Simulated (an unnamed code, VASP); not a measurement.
## One calculation of MgO, two programs

```
CELL_PARAMETERS angstrom
0.00000 2.05952 2.09281
2.05952 0.00000 2.09281
2.05952 2.05952 0.00000
ATOMIC_POSITIONS crystal
Mg 0.00000 0.00000 0.00000
O 0.50000 0.50000 0.50000
```

Change from the starting cell: strained cell.

Alike in both runs: task relaxation of the atoms; functional LDA; k mesh 8 × 8 × 8; occupations gaussian, width 0.02 eV; no spin polarisation.

|  | VASP | unnamed code |
| --- | --- | --- |
| version | VASP 6.6.1 | unnamed code |
| potentials or method | VASP PAW LDA potentials, release 64 (Mg, O), cutoff 520 eV | scalar-relativistic, plane waves, PAW |
| valence electrons in the cell | 8 | 16 |

|  | VASP | unnamed code | unnamed code less VASP |
| --- | --- | --- | --- |
| gap on the k mesh at the Fermi level, each at its own relaxed structure (eV) | 5.15 | 5.15 | +0.004 |

LDA's correlation is that of Perdew and Zunger in VASP and of Perdew and Wang (1992) in the unnamed code. VASP's potentials hold 8 valence electrons a cell and the unnamed code's 16, so a difference there can come from the potentials and not from the codes. The unnamed code's warnings: stress scf threshold loose.

Noted on VASP's run: the relaxation stopped at its first step, so nothing moved.

Time and hardware:

- unnamed code: 0.43 s of wall time on 4 threads of an Arm Neoverse V1, started by `dft run input.yaml --threads 4 --pin off --max-ram 10240MiB --backend cpu --events-out ev --progress --plain --runs-dir out`.

Each time is that of a single run on a shared host, so it is rough. The unnamed code's time covers its whole relaxation. The unnamed code was a development build.
